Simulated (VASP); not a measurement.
## TiC: relaxation of the atoms with r2SCAN

System: TiC, a slab with vacuum.

```
CELL_PARAMETERS angstrom
3.06036 0.00000 0.00000
-1.53018 2.65035 0.00000
0.00000 0.00000 25.74570
ATOMIC_POSITIONS crystal
C 0.33333 0.66667 0.33015
C 0.00000 0.00000 0.42721
C 0.66667 0.33333 0.52426
C 0.33333 0.66667 0.62132
Ti 0.66667 0.33333 0.37868
Ti 0.33333 0.66667 0.47574
Ti 0.00000 0.00000 0.57279
Ti 0.66667 0.33333 0.66985
```

```json
{"Program": "VASP 6.6.1", "Task": "relaxation of the atoms", "Functional": "r2SCAN", "Potentials or basis": "VASP PAW PBE potentials, release 64 (C, Ti_sv)", "Cutoff": "520 eV", "k mesh": "12 × 12 × 1", "Occupations": "gaussian, width 0.1 eV", "Spin": "no spin polarisation", "Dipole correction": "yes", "Atoms held fixed (from 0)": "[0, 1, 4, 5]", "Further INCAR settings": "ALGO = Normal; EDIFF = 1e-06; IBRION = 2; EDIFFG = -0.03; NSW = 90"}
```

- Energy gained by relaxing: 25.9 meV/atom
- Ionic steps: 9
- Band gap on the k mesh: zero (bands 32 and 33 overlap by 0.64 eV)

The path:
```
step  energy change (eV)  largest force on free atoms (eV/Å)  pressure (GPa)
   1              0.0000                              1.9592           -1.91
   2             -0.1965                              0.3396           -1.05
   3             -0.2010                              0.3155           -0.85
   4             -0.2053                              0.0871           -0.76
   5             -0.2053                              0.0877           -0.76
   6             -0.2059                              0.0532           -0.71
   7             -0.2061                              0.0756           -0.67
   8             -0.2066                              0.0558           -0.63
   9             -0.2072                              0.0239           -0.52
```

Final structure:
```
CELL_PARAMETERS angstrom
3.06036 0.00000 0.00000
-1.53018 2.65035 0.00000
0.00000 0.00000 25.74570
ATOMIC_POSITIONS crystal
C 0.33333 0.66667 0.33015
C 0.00000 0.00000 0.42721
C 0.66667 0.33333 0.52443
C 0.33333 0.66667 0.62447
Ti 0.66667 0.33333 0.37868
Ti 0.33333 0.66667 0.47574
Ti 0.00000 0.00000 0.57100
Ti 0.66667 0.33333 0.66488
```

Levels at points of the mesh, in eV from the Fermi level:
| k point | band 28 | band 29 | band 30 | band 31 | band 32 | band 33 | band 34 | band 35 | band 36 | band 37 |
| --- | --- | --- | --- | --- | --- | --- | --- | --- | --- | --- |
| (0.00, 0.00, 0.00) | -1.22 | -1.22 | -0.52 | 0.00 | 0.49 | 0.49 | 1.07 | 1.07 | 1.62 | 1.62 |
| (0.50, 0.00, 0.00) | -2.44 | -2.03 | -1.43 | -1.39 | 0.26 | 0.27 | 0.38 | 1.31 | 2.17 | 2.67 |

Run time: 21 min on 4 MPI ranks on Intel(R) Xeon(R) 6975P-C (Granite Rapids) (shared host), peak memory 0.46 GiB a rank.

Caveat: the PAW data sets were made with another functional, which shifts forces and pressure a little.
